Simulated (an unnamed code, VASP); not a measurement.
SiGe in VASP and in the unnamed code

The input INCAR:

```
PREC = Accurate
ENCUT = 520
EDIFF = 1E-6
ISMEAR = 0
SIGMA = 0.03
LREAL = F
LASPH = T
NELM = 100
ALGO = Normal
ISIF = 2
LWAVE = F
LCHARG = F
GGA = PS
NBANDS = 26
```

KPOINTS

```
Automatic mesh
0
Gamma
  12 12 6
```

The input POSCAR:

```
SiGe
1.0
    3.8654920470      0.0000000000      0.0000000000
   -1.9327460235      3.3476143109      0.0000000000
    0.0000000000      0.0000000000      6.3853843130
Si Ge
2 2
Direct
    0.6666666667      0.3333333333      0.8745463082
    0.3333333333      0.6666666667      0.3745463082
    0.6666666667      0.3333333333      0.5082128633
    0.3333333333      0.6666666667      0.0082128633
```

Input for the unnamed code:

```yaml
crystal:
  lattice:
    - [3.865492047, 0.0, 0.0]
    - [-1.9327460235, 3.3476143109, 0.0]
    - [0.0, 0.0, 6.385384313]
  atoms:
    - { symbol: Si, position: [0.6666666667, 0.3333333333, 0.8745463082] }
    - { symbol: Si, position: [0.3333333333, 0.6666666667, 0.3745463082] }
    - { symbol: Ge, position: [0.6666666667, 0.3333333333, 0.5082128633] }
    - { symbol: Ge, position: [0.3333333333, 0.6666666667, 0.0082128633] }
basis:
  ecutwfc: 420
kpoints:
  mp_grid: { grid: [12, 12, 6] }
hamiltonian:
  xc: pbesol
  pseudopotentials: { kind: paw, paw: { folder: soft_1 } }
scf:
  occupations: { method: gaussian, width: 0.03 }
output:
  forces: true
  stress: true
  eigenvalues: true
```

Alike in both runs: task single point; functional PBEsol; k mesh 12 × 12 × 6; occupations gaussian, width 0.03 eV; no spin polarisation.

```csv
,VASP,unnamed code
version,VASP 6.6.1,unnamed code
potentials or method,"VASP PAW PBE potentials, release 64 (Si, Ge_d)","scalar-relativistic, plane waves, PAW"
plane-wave cutoff (eV),520,420
valence electrons in the cell,36,36
```

```tsv
	VASP	unnamed code	unnamed code less VASP
gap on the k mesh at the Fermi level (eV)	0.20	0.20	-0.001
least direct gap on the mesh (eV)	0.44	0.44	-0.005
pressure (GPa)	2.3	2.3	+0.02
traceless stress, the component that is largest in VASP (GPa)	2.31	2.32	+0.014
rms of the force components (eV/Å)	0.385	0.386	+0.0005
```

VASP's potentials were made for PBE, not for PBEsol, and the unnamed code warns of the same on its side. Atom by atom the forces differ by 0.000 eV/Å (rms over components).

How long it took:

|  | VASP | unnamed code |
| --- | --- | --- |
| wall time | not given | 14 s |
| run on | 1 core | 1 thread |
| processor | Intel Xeon Platinum 8259CL (Skylake/Cascade Lake) | Intel Xeon Platinum 8259CL (Skylake/Cascade Lake) |
| launch command | `mpirun -np 1 vasp_std > vasp.out` | `dft run input.yaml --threads 1 --pin off --max-ram 2048MiB --backend cpu --events-out ev --progress --plain --runs-dir out` |

Each run was timed once on a shared host, so it is rough. A run may also have computed things that aren't shown. The unnamed code was a development build. These times show the scale of the cost.
